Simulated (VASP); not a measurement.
Input of a VASP 6.6.1 run:

INCAR

```
PREC = Accurate
ENCUT = 410
EDIFF = 1E-6
ISMEAR = 0
SIGMA = 0.1
LREAL = False
LASPH = True
NELM = 120
ALGO = Normal
ISIF = 2
LWAVE = False
LCHARG = True
LDIPOL = True
IDIPOL = 3
DIPOL = 0.5 0.5 0.500
GGA = CA
LELF = True
LVHAR = True
LVACPOTAV = True
NBANDS = 16
GGA_COMPAT = False
NELMDL = -8
```

Contents of KPOINTS:

```
Automatic mesh
0
Gamma
  12 12 1
```

POSCAR

```
SiGe
1.0
    3.9800000000      0.0000000000      0.0000000000
   -1.9900000000      3.4467811071      0.0000000000
    0.0000000000      0.0000000000     28.0000000000
Si Ge
1 1
Direct
    0.3333333333      0.6666666667      0.5025535714
    0.6666666667      0.3333333333      0.4974464286
```

Potentials or basis: VASP PAW LDA potentials, release 64 (Si, Ge_d).

Command:

```bash
$ cat potpaw_LDA.64/Si/POTCAR potpaw_LDA.64/Ge_d/POTCAR > POTCAR
$ mpirun -np 1 vasp_std > vasp.out
```

Problem. Predict the band gap on the k mesh.

Solution. 0.01 eV (least direct gap 0.03 eV).

Problem. Predict the work function of the lower face.

Solution. 4.73 eV.

Forces in eV/Å, atoms in the order of the input:
```
Si   0.000  0.000  0.156
Ge   0.000  0.000 -0.156
```

Caveat: the smearing spreads over this small gap; semilocal functionals underestimate gaps, and a narrow one can read as zero.

Cost: the LDA single point behind this (2 atoms in its input) needed 2.7 min on one MPI rank of Intel Xeon (Emerald Rapids). The host was shared with other jobs, which can slow a run.
